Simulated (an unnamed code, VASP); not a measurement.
# Two plane-wave programs on Ge

```
CELL_PARAMETERS angstrom
0.00000 2.83897 2.79043
2.83897 0.00000 2.79043
2.83897 2.83897 0.00000
ATOMIC_POSITIONS crystal
Ge 0.00000 0.00000 0.00000
Ge 0.25000 0.25000 0.25000
```

Change from the starting cell: strained cell.

Alike in both runs: task relaxation of the atoms; functional LDA; k mesh 12 × 12 × 12; occupations gaussian, width 0.1 eV; no spin polarisation.

|  | VASP | unnamed code |
| --- | --- | --- |
| version | VASP 6.6.1 | unnamed code |
| potentials or method | VASP PAW LDA potentials, release 64 (Ge_d) | scalar-relativistic, plane waves, PAW |
| plane-wave cutoff (eV) | 520 | 420 |
| valence electrons in the cell | 28 | 28 |

```tsv
	VASP	unnamed code	unnamed code less VASP
gap on the k mesh at the Fermi level, each at its own relaxed structure (eV)	0.12	0.10	-0.021
```

LDA's correlation is that of Perdew and Zunger in VASP and of Perdew and Wang (1992) in the unnamed code. The unnamed code's warnings: stress scf threshold loose.

Noted on VASP's run: the relaxation stopped at its first step, so nothing moved.

Cost of the runs:

- unnamed code: 3.8 s of wall time on 4 threads of an Arm Neoverse N1, started by `dft run input.yaml --threads 4 --pin off --max-ram 8192MiB --backend cpu --events-out ev --progress --plain --runs-dir out`.

Each run was timed once on a host shared with other jobs, which can slow it. The unnamed code's time covers its whole relaxation. The unnamed code was a development build.
